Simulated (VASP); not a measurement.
The system is CoO.

```
Co O
1.0
     3.01440    0.00000    0.00000
     1.50720    2.61054    0.00000
     1.50720    0.87018    2.46124
Co O
1 1
Direct
  0.00000 0.00000 0.00000
  0.50000 0.50000 0.50000
```

Base run:

| Item | Value |
| --- | --- |
| Program | VASP 6.6.1 |
| Functional | PBEsol |
| Potentials or basis | VASP PAW PBE potentials, release 64 (Co, O) |
| Cutoff | 600 eV |
| k mesh | 9 × 9 × 9 |
| Occupations | fermi-dirac, width 0.1 eV |
| Spin | collinear spin, ferromagnetic start |
| Starting moments | [2.78, 0.39] μB |
| Fixed moment | 3 μB |

Its results: pressure -10.7 GPa; site moments Co +2.61; O +0.33 μB.

Question: The run is repeated on the same cell with these changes: fixed moment from 3 μB to 0.5 μB; moments at the start from [2.78, 0.39] to [0.52, 0.0]. What comes out?

Answer: Pressure -27.1 GPa; site moments Co +0.50; O -0.00 μB.

Caveats: the cell stands under tension; the PAW data sets were made with another functional, which shifts forces and pressure a little; the total moment is fixed, so each spin has its own Fermi level and the state may be an excited one; a cell with one magnetic atom can't hold antiferromagnetic order, which such compounds often take.

Cost: of two timed runs behind this (PBEsol single point; inputs of 2 atoms), the shorter needed 11 s of wall time and the longer 28 s, on one MPI rank of Intel Xeon 8481C. Launch command: `mpirun -np 1 vasp_std > vasp.out`. The hosts were shared with other jobs, which can slow a run.
